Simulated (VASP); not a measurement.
Crystal: TaN.

```
Ta N
1.0
     5.19600    0.00000    0.00000
    -2.59800    4.49987    0.00000
     0.00000    0.00000    2.91100
Ta N
3 3
Direct
  0.00000 0.00000 0.00000
  0.66667 0.33333 0.50000
  0.33333 0.66667 0.50000
  0.00000 0.39285 0.00000
  0.60715 0.60715 0.00000
  0.39285 0.00000 0.00000
```

Base run:

* Program: VASP 6.6.1
* Functional: PBE
* Potentials or basis: VASP PAW PBE potentials, release 64 (Ta_sv_GW, N)
* Cutoff: 700 eV
* k mesh: 5 × 5 × 7
* Occupations: fermi-dirac, width 0.05 eV
* Spin: non-collinear spin, zero start, spin-orbit coupling
* Starting moments: [[0.0, 0.0, 0.0], [0.0, 0.0, 0.0], [0.0, 0.0, 0.0], [0.0, 0.0, 0.0], [0.0, 0.0, 0.0], [0.0, 0.0, 0.0]] μB

Its results: pressure 5.0 GPa; net moment 0.00 μB per cell; largest force 0.025 eV/Å.

Q: The run is repeated on the same cell with these changes: functional from PBE to LDA; potentials or basis from VASP PAW PBE potentials, release 64 (Ta_sv_GW, N) to VASP PAW LDA potentials, release 64 (Ta_sv_GW, N). What comes out?

A: Pressure -9.0 GPa; net moment 0.00 μB per cell; largest force 0.050 eV/Å.

Caveats: the cell stands under pressure (at least some runs); the cell stands under tension (at least some runs).

Wall time of the runs with 6 atoms in the input: PBE single point with spin-orbit coupling, 8.1 min; LDA single point with spin-orbit coupling, 8.1 min. They ran on one MPI rank of AMD EPYC 9R45 (Zen 5). Launch command: `mpirun -np 1 vasp_ncl > vasp.out`. This isn't a like-for-like benchmark. The hosts were shared with other jobs, which can slow a run.
